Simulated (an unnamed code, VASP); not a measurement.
# HfO2: VASP beside the unnamed code

```
Hf O
1.0
     3.48179    0.13352   -0.39574
     0.13352    3.53832   -0.13217
    -0.57797   -0.19302    5.02658
Hf O
2 4
Direct
  0.69434 0.79572 0.50554
  0.89839 0.02023 0.95891
  0.82686 0.25407 0.66087
  0.51883 0.96555 0.83256
  0.50470 0.00612 0.30204
  0.05687 0.45831 0.24008
```

Change from the starting cell: all atoms moved at random, sigma 0.4 Å a component, cell strained at random, sigma 0.1.

Alike in both runs: task single point; functional PBE; k mesh 6 × 6 × 4; occupations gaussian, width 0.05 eV; no spin polarisation.

|  | VASP | unnamed code |
| --- | --- | --- |
| version | VASP 6.6.1 | unnamed code |
| potentials or method | VASP PAW PBE potentials, release 64 (Hf_pv, O) | scalar-relativistic, plane waves, PAW |
| plane-wave cutoff (eV) | 600 | 420 |
| valence electrons in the cell | 44 | 76 |

|  | VASP | unnamed code | unnamed code less VASP |
| --- | --- | --- | --- |
| gap on the k mesh at the Fermi level (eV) | 3.01 | 2.89 | -0.111 |
| least direct gap on the mesh (eV) | 3.31 | 3.24 | -0.076 |
| pressure (GPa) | 234.5 | 222.3 | -12.20 |
| traceless stress, the component that is largest in VASP (GPa) | 138.90 | 125.88 | -13.013 |
| rms of the force components (eV/Å) | 31.289 | 28.427 | -2.8621 |

Atom by atom the forces differ by 2.933 eV/Å (rms over components). Both programs put the cell under a high pressure, so it lies far from rest at this level. VASP's potentials hold 44 valence electrons a cell and the unnamed code's 76, so a difference there can come from the potentials and not from the codes.

Spin-orbit coupling is off throughout. Noted on VASP's run: the cell as given lies far from equilibrium.

Run times:

|  | VASP | unnamed code |
| --- | --- | --- |
| wall time | not given | 14 s |
| run on | 1 core | 2 threads |
| processor | virtual AMD Turin | Arm Neoverse V2 |
| launch command | `mpirun -np 1 vasp_std > vasp.out` | `dft run input.yaml --threads 2 --pin off --max-ram 5120MiB --backend cpu --events-out ev --progress --plain --runs-dir out` |

Each run was timed once on a shared host, so it is rough. A time includes anything else that the run computed. The unnamed code was a development build.
